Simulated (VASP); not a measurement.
Wanted: the native input for a VASP 6.6.1 run.

```
Task                   : relaxation of shape and atoms at fixed volume
Functional             : PBEsol
Potentials or basis    : VASP PAW PBE potentials, release 64 (Zr_sv, N)
Cutoff                 : 600 eV
k mesh                 : 8 × 8 × 10
Occupations            : gaussian, width 0.1 eV
Spin                   : no spin polarisation
Dipole correction      : no
Further INCAR settings : ALGO = Normal; EDIFF = 1e-06; IBRION = 2; EDIFFG = -0.01; NSW = 50; ISIF = 4
```

The structure of Zr2N lies in POSCAR:

```
Zr2N
1.0
    5.4789587495      0.0000000000      0.0000000000
    0.0000000000      5.4789587495      0.0000000000
    0.0000000000      0.0000000000      3.3324393300
Zr N
4 2
Direct
    0.2969894456      0.2969894456      0.0000000000
    0.7030105544      0.7030105544      0.0000000000
    0.7969894456      0.2030105544      0.5000000000
    0.2030105544      0.7969894456      0.5000000000
    0.0000000000      0.0000000000      0.0000000000
    0.5000000000      0.5000000000      0.5000000000
```

The input as run:

INCAR

```
PREC     = Accurate       # precision mode
ENCUT    = 600            # plane-wave cutoff, eV
EDIFF    = 1E-6           # SCF threshold, eV
ISMEAR   = 0              # smearing method
SIGMA    = 0.1            # smearing width, eV
LREAL    = F              # projectors in reciprocal space
LASPH    = T              # aspherical terms in the spheres
NELM     = 60             # most SCF steps
ALGO     = Normal         # electronic algorithm
ISIF     = 4              # what is computed and relaxed
LWAVE    = F              # write WAVECAR
LCHARG   = F              # write CHGCAR
GGA      = PS             # functional
IBRION   = 2              # ionic algorithm
NSW      = 50             # ionic steps
EDIFFG   = -0.01          # ionic threshold
```

KPOINTS

```
regular mesh
0
Gamma
  8 8 10
```

Potentials or basis: VASP PAW PBE potentials, release 64 (Zr_sv, N).

Launch:

```console
$ cat potpaw_PBE.64/Zr_sv/POTCAR potpaw_PBE.64/N/POTCAR > POTCAR
$ mpirun -np 1 vasp_std > vasp.out
```

It gave:

```json
{
  "Energy gained by relaxing": "0.1 meV/atom",
  "Ionic steps": "4",
  "Pressure after relaxing": "-9.5 GPa",
  "Largest force after relaxing": "0.006 eV/Å",
  "Band gap on the k mesh": "zero (bands 29 and 30 overlap by 2.44 eV)"
}
```

Caveat: the PAW data sets were made with another functional, which shifts forces and pressure a little.

Wall time 11 min on 1 thread of Intel(R) Xeon(R) Platinum 8488C (Sapphire Rapids), with other jobs on the host, peak memory 0.45 GiB.
